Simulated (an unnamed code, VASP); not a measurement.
**P in VASP and in the unnamed code**

The input INCAR:

```
PREC = Accurate ; ENCUT = 600
EDIFF = 1E-6 ; ISMEAR = -1
SIGMA = 0.1 ; LREAL = F
LASPH = T ; NELM = 80
ALGO = Normal ; ISIF = 3
LWAVE = F ; LCHARG = F
IBRION = 2 ; NSW = 80
EDIFFG = -0.01
```

KPOINTS

```
Automatic mesh
0
Gamma
  14 14 14
```

File POSCAR:

```
P
1.0
    0.0000000000      1.9670729634      1.9670729634
    1.9670729634      0.0000000000      1.9670729634
    1.9670729634      1.9670729634      0.0000000000
P
1
Direct
    0.0000000000      0.0000000000      0.0000000000
```

Input for the unnamed code:

```yaml
crystal:
  lattice:
    - [0.0, 1.9670729634, 1.9670729634]
    - [1.9670729634, 0.0, 1.9670729634]
    - [1.9670729634, 1.9670729634, 0.0]
  atoms:
    - { symbol: P, position: [0.0, 0.0, 0.0] }
hamiltonian:
  xc: lda
  pseudopotentials:
    kind: paw
    paw:
      P: "pseudopotentials/P.paw"
basis:
  ecutwfc: 420
  fft_grid_basis: typed
kpoints:
  mp_grid: { grid: [14, 14, 14], shift: [0, 0, 0] }
magnetization:
  spin_polarized: false
scf:
  occupations: { method: fermi_dirac, width: 0.1 }
relax:
  max_steps: 60
  f_tol: 0.01
  cell: {}
```

Alike in both runs: task relaxation of cell and atoms; functional LDA; k mesh 14 × 14 × 14; occupations fermi-dirac, width 0.1 eV; no spin polarisation.

|  | VASP | unnamed code |
| --- | --- | --- |
| version | VASP 6.6.1 | unnamed code |
| potentials or method | VASP PAW LDA potentials, release 64 (P) | plane waves (420 eV) with PAW, scalar-relativistic |
| plane-wave cutoff (eV) | 600 | 420 |
| valence electrons in the cell | 5 | 5 |

VASP gave:

* relaxed volume (Å³/atom): 13.85
* relaxed length of the cell vector where the two differ most in proportion (Å): 2.696

Question: Which values does the unnamed code return?

Answer: Relaxed volume (Å³/atom): 13.86; relaxed length of the cell vector where the two differ most in proportion (Å): 2.696.

The unnamed code warns that its potentials were made for another functional, while VASP's fit it. LDA's correlation is that of Perdew and Zunger in VASP and of Perdew and Wang (1992) in the unnamed code.
